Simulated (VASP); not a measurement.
Write the native input for VASP 6.6.1 that does the following.

| Item | Value |
| --- | --- |
| Task | single point |
| Functional | r2SCAN |
| Potentials or basis | VASP PAW PBE potentials, release 64 (Ti_sv) |
| Cutoff | 550 eV |
| k mesh | 18 × 18 × 18 |
| Occupations | gaussian, width 0.1 eV |
| Spin | no spin polarisation |
| Dipole correction | no |
| Further INCAR settings | ALGO = Normal; EDIFF = 1e-06; NBANDS = 12 |

The system is Ti.

```
CELL_PARAMETERS angstrom
-1.60501 1.60501 1.60501
1.60501 -1.60501 1.60501
1.60501 1.60501 -1.60501
ATOMIC_POSITIONS crystal
Ti 0.00000 0.00000 0.00000
```

This isn't the form of Ti at room conditions, which is hcp.

These files were run (other wordings do the same):

POSCAR

```
Ti
1.0
   -1.6050139002      1.6050139002      1.6050139002
    1.6050139002     -1.6050139002      1.6050139002
    1.6050139002      1.6050139002     -1.6050139002
Ti
1
Direct
    0.0000000000      0.0000000000      0.0000000000
```

INCAR.step1

```
SYSTEM = Ti
PREC = Accurate ; ENCUT = 550
ISMEAR = 0 ; SIGMA = 0.1
LREAL = .False. ; LASPH = .True.
NELM = 120 ; NBANDS = 12
GGA = PE ; ALGO = Normal
EDIFF = 1E-5 ; LWAVE = .True.
LCHARG = .False. ; GGA_COMPAT = .False.
```

INCAR.step2

```
SYSTEM = Ti
PREC = Accurate ; ENCUT = 550
EDIFF = 1E-6 ; ISMEAR = 0
SIGMA = 0.1 ; LREAL = .False.
LASPH = .True. ; NELM = 120
ALGO = Normal ; ISIF = 2
LWAVE = .False. ; LCHARG = .False.
METAGGA = R2SCAN ; LMIXTAU = .True.
NBANDS = 12 ; ISTART = 1
GGA_COMPAT = .False.
```

KPOINTS

```
Automatic mesh
0
Gamma
  18 18 18
  0 0 0
```

Potentials or basis: VASP PAW PBE potentials, release 64 (Ti_sv).

Run with:

```console
$ cat potpaw_PBE.64/Ti_sv/POTCAR > POTCAR
$ cp INCAR.step1 INCAR
$ mpirun -np 1 vasp_std > vasp.out
$ cp INCAR.step2 INCAR
$ mpirun -np 1 vasp_std > vasp.out
```

Results of the run:

| Quantity | Value |
| --- | --- |
| Pressure | 5.0 GPa |
| Band gap on the k mesh | zero (bands 6 and 7 overlap by 1.87 eV) |

Caveat: the cell stands under pressure; the PAW data sets were made with another functional, which shifts forces and pressure a little.

It took 110 s on 1 thread of Intel Xeon 8481C, on a shared host, peak memory 0.17 GiB.
